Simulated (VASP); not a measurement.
# InGaSe (P6_3mc) in VASP: single point with PBE

Aim: the single point of InGaSe with PBE.

Program: VASP 6.6.1. These are calculated values, not measurements. Logs are shortened: lines on timing, memory, paths and dates and some standing lists are left out, and cuts for length are marked.

## Step 1: The cell of the first run

Symmetry: P6_3mc, No. 186, hexagonal system. Conventional cell: a = 3.987 Å, b = 3.987 Å, c = 10.693 Å, α = 90.00°, β = 90.00°, γ = 120.00°. Within 4.2 Å of In (site symmetry 3m) lie 6 Ga at 3.00 to 4.13 Å and 6 Se at 3.01 to 4.12 Å and 6 In at 3.99 Å. Ga (site symmetry 3m) has 3 Se at 2.74 Å and 3 In at 3.00 Å within 3.6 Å. Within 3.6 Å of Se (site symmetry 3m) lie 3 Ga at 2.74 Å and 3 In at 3.01 Å.

The cell was generated, and may not be a known phase.

## Step 2: Single point, PBE

INCAR reads:

```
SYSTEM = InGaSe
ALGO = Normal
EDIFF = 1E-6
ENCUT = 500
GGA = PE
GGA_COMPAT = .FALSE.
ISIF = 2
ISMEAR = 0
LASPH = .TRUE.
LCHARG = .FALSE.
LREAL = .FALSE.
LWAVE = .FALSE.
NBANDS = 41
NELM = 120
PREC = Accurate
SIGMA = 0.1
```

KPOINTS reads:

```
k-points
0
G
  6 6 2
  0 0 0
```

POSCAR reads:

```
InGaSe
1.0
    3.9866352904      0.0000000000      0.0000000000
   -1.9933176452      3.4525274371      0.0000000000
    0.0000000000      0.0000000000     10.6927368118
In Ga Se
2 2 2
Direct
    0.0000000000      0.0000000000      0.7579031558
    0.0000000000      0.0000000000      0.2579031558
    0.6666666667      0.3333333333      0.5782539996
    0.3333333333      0.6666666667      0.0782539996
    0.6666666667      0.3333333333      0.9388428846
    0.3333333333      0.6666666667      0.4388428846
```

Potentials or basis: VASP PAW PBE potentials, release 64 (In_d, Ga_d, Se).

Command:

```bash
cat potpaw_PBE.64/In_d/POTCAR potpaw_PBE.64/Ga_d/POTCAR potpaw_PBE.64/Se/POTCAR > POTCAR
mpirun -np 1 vasp_std > vasp.out
```

OUTCAR:

```text
SYSTEM = InGaSe
   EDIFF = 1E-6
   ENCUT = 500
   GGA = PE
   ISIF = 2
   ISMEAR = 0
   LASPH = .TRUE.
   LREAL = .FALSE.
   NELM = 120
   PREC = Accurate

 ion  position               nearest neighbor table
   1  0.000  0.000  0.758-   3 3.00   3 3.00   3 3.00   5 3.01   5 3.01   5 3.01
   2  0.000  0.000  0.258-   4 3.00   4 3.00   4 3.00   6 3.01   6 3.01   6 3.01
   3  0.667  0.333  0.578-   6 2.74   6 2.74   6 2.74   1 3.00   1 3.00   1 3.00
   4  0.333  0.667  0.078-   5 2.74   5 2.74   5 2.74   2 3.00   2 3.00   2 3.00
   5  0.667  0.333  0.939-   4 2.74   4 2.74   4 2.74   1 3.01   1 3.01   1 3.01
   6  0.333  0.667  0.439-   3 2.74   3 2.74   3 2.74   2 3.01   2 3.01   2 3.01

  LATTYP: Found a hexagonal cell.
 ALAT       =     3.9866352904
 C/A-ratio  =     2.6821457276

  Lattice vectors:

 A1 = (   3.9866352904,   0.0000000000,   0.0000000000)
 A2 = (  -1.9933176452,   3.4525274371,   0.0000000000)
 A3 = (   0.0000000000,   0.0000000000,  10.6927368118)

Analysis of symmetry for initial positions (statically):
=====================================================================
 Subroutine PRICEL returns:
 Original cell was already a primitive cell.

 Routine SETGRP: Setting up the symmetry group for a
 hexagonal supercell.

 Subroutine GETGRP returns: Found 12 space group operations
 (whereof  6 operations were pure point group operations)
 out of a pool of 24 trial point group operations.

The static configuration has the point symmetry C_3v.
 The point group associated with its full space group is C_6v.

Analysis of symmetry for dynamics (positions and initial velocities):
=====================================================================
 Subroutine PRICEL returns:
 Original cell was already a primitive cell.

 Routine SETGRP: Setting up the symmetry group for a
 hexagonal supercell.

 Subroutine GETGRP returns: Found 12 space group operations
 (whereof  6 operations were pure point group operations)
 out of a pool of 24 trial point group operations.

The dynamic configuration has the point symmetry C_3v.
 The point group associated with its full space group is C_6v.

 Subroutine INISYM returns: Found 12 space group operations
 (whereof  6 operations are pure point group operations),
 and found     1 'primitive' translations

----------------------------------------------------------------------------------------

                                     Primitive cell

  volume of cell :     147.1745

  direct lattice vectors                    reciprocal lattice vectors
     3.986635290  0.000000000  0.000000000     0.250838095  0.144821441  0.000000000
    -1.993317645  3.452527437  0.000000000     0.000000000  0.289642883  0.000000000
     0.000000000  0.000000000 10.692736812     0.000000000  0.000000000  0.093521427

  length of vectors
     3.986635290  3.986635290 10.692736812     0.289642883  0.289642883  0.093521427

  position of ions in fractional coordinates (direct lattice)
     0.000000000  0.000000000  0.757903156
     0.000000000  0.000000000  0.257903156
     0.666666667  0.333333333  0.578254000
     0.333333333  0.666666667  0.078254000
     0.666666667  0.333333333  0.938842885
     0.333333333  0.666666667  0.438842885

  ion indices of the primitive-cell ions
   primitive index   ion index
                 1           1
                 2           2
                 3           3
                 4           4
                 5           5
                 6           6

----------------------------------------------------------------------------------------

 KPOINTS: k-points

Automatic generation of k-mesh.
 Grid dimensions read from file:
 generate k-points for:    6    6    2

 Generating k-lattice:

  Cartesian coordinates                     Fractional coordinates (reciprocal lattice)
     0.041806349  0.024136907  0.000000000     0.166666667  0.000000000  0.000000000
     0.000000000  0.048273814  0.000000000     0.000000000  0.166666667  0.000000000
     0.000000000  0.000000000  0.046760713     0.000000000  0.000000000  0.500000000

  Length of vectors
     0.048273814  0.048273814  0.046760713

  Shift w.r.t. Gamma in fractional coordinates (k-lattice)
     0.000000000  0.000000000  0.000000000

 Subroutine IBZKPT returns following result:
 ===========================================

 Found     14 irreducible k-points:

 Following reciprocal coordinates:
            Coordinates               Weight
  0.000000  0.000000  0.000000      1.000000
  0.166667 -0.000000  0.000000      6.000000
  0.333333 -0.000000  0.000000      6.000000
  0.500000 -0.000000  0.000000      3.000000
  0.166667  0.166667  0.000000      6.000000
  0.333333  0.166667  0.000000     12.000000
  0.333333  0.333333  0.000000      2.000000
  0.000000  0.000000  0.500000      1.000000
  0.166667 -0.000000  0.500000      6.000000
  0.333333 -0.000000  0.500000      6.000000
  0.500000 -0.000000  0.500000      3.000000
  0.166667  0.166667  0.500000      6.000000
  0.333333  0.166667  0.500000     12.000000
  0.333333  0.333333  0.500000      2.000000
   k-points           NKPTS =     14   k-points in BZ     NKDIM =     14   number of bands    NBANDS=     41
   number of dos      NEDOS =    301   number of ions     NIONS =      6
   total plane-waves  NPLWV =  72000
   dimension x,y,z NGX =    30 NGY =   30 NGZ =   80
   dimension x,y,z NGXF=    60 NGYF=   60 NGZF=  160
   ions per type =               2   2   2
   NGX,Y,Z   is equivalent  to a cutoff of  12.51, 12.51, 12.44 a.u.
   NGXF,Y,Z  is equivalent  to a cutoff of  25.02, 25.02, 24.88 a.u.
 SYSTEM =  InGaSe
   PREC   = accura    normal or accurate (medium, high low for compatibility)
   ISTART =      0    job   : 0-new  1-cont  2-samecut
   ICHARG =      2    charge: 1-file 2-atom 10-const
   ISPIN  =      1    spin polarized calculation?
   LNONCOLLINEAR =      F non collinear calculations
   LSORBIT =      F    spin-orbit coupling
   LASPH  =      T    aspherical Exc in radial PAW
   ENCUT  =  500.0 eV  36.75 Ry    6.06 a.u.   7.27  7.27 19.50*2*pi/ulx,y,z
   NELM   =    120;   NELMIN=  2; NELMDL= -5     # of ELM steps
   EDIFF  = 0.1E-05   stopping-criterion for ELM
   LREAL  =      F    real-space projection
   EDIFFG = 0.1E-04   stopping-criterion for IOM
   NSW    =      0    number of steps for IOM
   IBRION =     -1    ionic relax: 0-MD 1-quasi-New 2-CG
   NFREE  =      0    steps in history (QN), initial steepest desc. (CG)
   ISIF   =      2    stress and relaxation
   ISYM   =      2    0-nonsym 1-usesym 2-fastsym
   POTIM  = 0.5000    time-step for ionic-motion
   TEBEG  =    0.0;   TEEND  =   0.0 temperature during run
   PSTRESS=    0.0 pullay stress
   NELECT =      64.0000    total number of electrons
   NUPDOWN=      -1.0000    fix difference up-down
   EMIN   =  10.00;   EMAX   =-10.00  energy-range for DOS
   EFERMI =   0.00;   METHOD = LEGACY
   ISMEAR =     0;   SIGMA  =   0.10  broadening in eV -4-tet -1-fermi 0-gaus
   EFERMI_NEDOS =   21; number of points for ismear=-14 and -15
   IALGO  =     38    algorithm
   IMIX   =      4    mixing-type and parameters
     AMIX     =   0.40;   BMIX     =  1.00
     AMIX_MAG =   1.60;   BMIX_MAG =  1.00
  volume/ion in A,a.u.               =      24.53       165.53
  Fermi-wavevector in a.u.,A,eV,Ry     =   1.240292  2.343812 20.930176  1.538325
  Thomas-Fermi vector in A             =   2.374739
   LORBIT       =      0    0 simple, 1 ext, 2 COOP (PROOUT), +10 PAW based schemes
   GGA     = PE    functional components
   LHFCALC =     F    Hartree Fock is set to
   AEXX    =    0.0000 exact exchange contribution
   IVDW    =     0    specifies the selected vdW correction
   LEPSILON=     F    determine dielectric tensor
   LRPA    =     F    only Hartree local field effects (RPA)
 non-spin polarized calculation
 Gauss-broadening in eV      SIGMA  =   0.10
  energy-cutoff  :      500.00
  volume of cell :      147.17
 maximum number of plane-waves:      3789
 NGX is ok and might be reduce to    30
   NGX = 15   NGY = 15   NGZ = 39

 number of electron      63.9999982 magnetization

 Free energy of the ion-electron system (eV)
  ---------------------------------------------------
  ext. energy  EPLUGINS =         0.00000000
  ---------------------------------------------------
  free energy    TOTEN  =       -19.51048338 eV

  energy without entropy =      -19.49996345  energy(sigma->0) =      -19.50522342

 E-fermi :   5.3337     XC(G=0):  -9.8537

 val. band max:        5.2787855689   @ k =   0.5000  -0.0000   0.5000
 cond. band min:       5.4327110722   @ k =   0.1667  -0.0000   0.5000
 fundamental gap:      0.1539255034
 Fermi energy:         5.3336882824

 k-point     1 :       0.0000    0.0000    0.0000
  band No.  band energies     occupation
      1      -9.7213      2.00000
      2      -9.7213      2.00000
      3      -9.7199      2.00000
      4      -9.7199      2.00000
      5      -9.6700      2.00000
      6      -9.6699      2.00000
[... 33 lines left out ...]
     40       9.9055      0.00000
     41      10.5973      0.00000

 k-point     2 :       0.1667   -0.0000    0.0000
  band No.  band energies     occupation
      1      -9.7481      2.00000
      2      -9.7329      2.00000
      3      -9.7191      2.00000
      4      -9.7148      2.00000
      5      -9.6679      2.00000
      6      -9.6664      2.00000
[... 33 lines left out ...]
     40      10.3615      0.00000
     41      10.8279      0.00000

 k-point     3 :       0.3333   -0.0000    0.0000
  band No.  band energies     occupation
      1      -9.7837      2.00000
      2      -9.7576      2.00000
      3      -9.7154      2.00000
      4      -9.7076      2.00000
      5      -9.6741      2.00000
      6      -9.6720      2.00000
[... 435 lines left out ...]
      2      -9.7889      2.00000
      3      -9.6986      2.00000
      4      -9.6986      2.00000
      5      -9.6674      2.00000
      6      -9.6674      2.00000
[... 33 lines left out ...]
     40      10.1184      0.00000
     41      11.3246      0.00000

 k-point    14 :       0.3333    0.3333    0.5000
  band No.  band energies     occupation
      1      -9.8001      2.00000
      2      -9.8001      2.00000
      3      -9.6833      2.00000
      4      -9.6833      2.00000
      5      -9.6552      2.00000
      6      -9.6552      2.00000
[... 33 lines left out ...]
     40      10.6808      0.00000
     41      12.1291      0.00000

------------------------ aborting loop because EDIFF is reached ----------------------------------------

  FORCE on cell =-STRESS in cart. coord.  units (eV):
  Direction    XX          YY          ZZ          XY          YZ          ZX
  --------------------------------------------------------------------------------------
  -------------------------------------------------------------------------------------
  Total       -0.1481519     -0.1481519      1.7714832      0.0000000      0.0000000      0.0000000
  in kB       -1.6128175     -1.6128175     19.2847978      0.0000000      0.0000000      0.0000000
  external PRESSURE =       5.3530543 kB  Pullay stress =       0.0000000 kB

 VOLUME and BASIS-vectors are now :
 -----------------------------------------------------------------------------
  energy-cutoff  :      500.00
  volume of cell :      147.17
      direct lattice vectors                 reciprocal lattice vectors
     3.986635290  0.000000000  0.000000000     0.250838095  0.144821441  0.000000000
    -1.993317645  3.452527437  0.000000000     0.000000000  0.289642883  0.000000000
     0.000000000  0.000000000 10.692736812     0.000000000  0.000000000  0.093521427

 POSITION                                       TOTAL-FORCE (eV/Angst)
 -----------------------------------------------------------------------------------
      0.00000      0.00000      8.10406         0.000000      0.000000      0.049198
      0.00000      0.00000      2.75769        -0.000000      0.000000      0.049198
      1.99332      1.15084      6.18312        -0.000000      0.000000     -0.036252
     -0.00000      2.30168      0.83675        -0.000000     -0.000000     -0.036252
      1.99332      1.15084     10.03880         0.000000     -0.000000     -0.012946
     -0.00000      2.30168      4.69243        -0.000000      0.000000     -0.012946
 -----------------------------------------------------------------------------------
    total drift:                                0.000000      0.000000      0.001358

  FREE ENERGIE OF THE ION-ELECTRON SYSTEM (eV)
  ---------------------------------------------------
  free  energy   TOTEN  =       -19.5104833824 eV

  energy  without entropy=      -19.4999634498  energy(sigma->0) =      -19.50522342
```

Wall time 1.8 min (1 thread of Intel Xeon 8481C, shared host); peak memory 0.29 GiB.

Results:

* Free energy: -19.5105 eV
* Pressure: 0.5 GPa
* Largest force: 0.049 eV/Å
* Band gap on the k mesh: zero (bands 32 and 33 overlap by 1.34 eV)

Forces on the atoms (eV/Å):
```
In   0.000  0.000  0.049
In   0.000  0.000  0.049
Ga   0.000  0.000 -0.036
Ga   0.000  0.000 -0.036
Se   0.000  0.000 -0.013
Se   0.000  0.000 -0.013
```

Caveat: spin-orbit coupling is left out, which moves the levels of the heavy elements.

The gap in the log of VASP goes by the Fermi energy; the results here count the filled bands.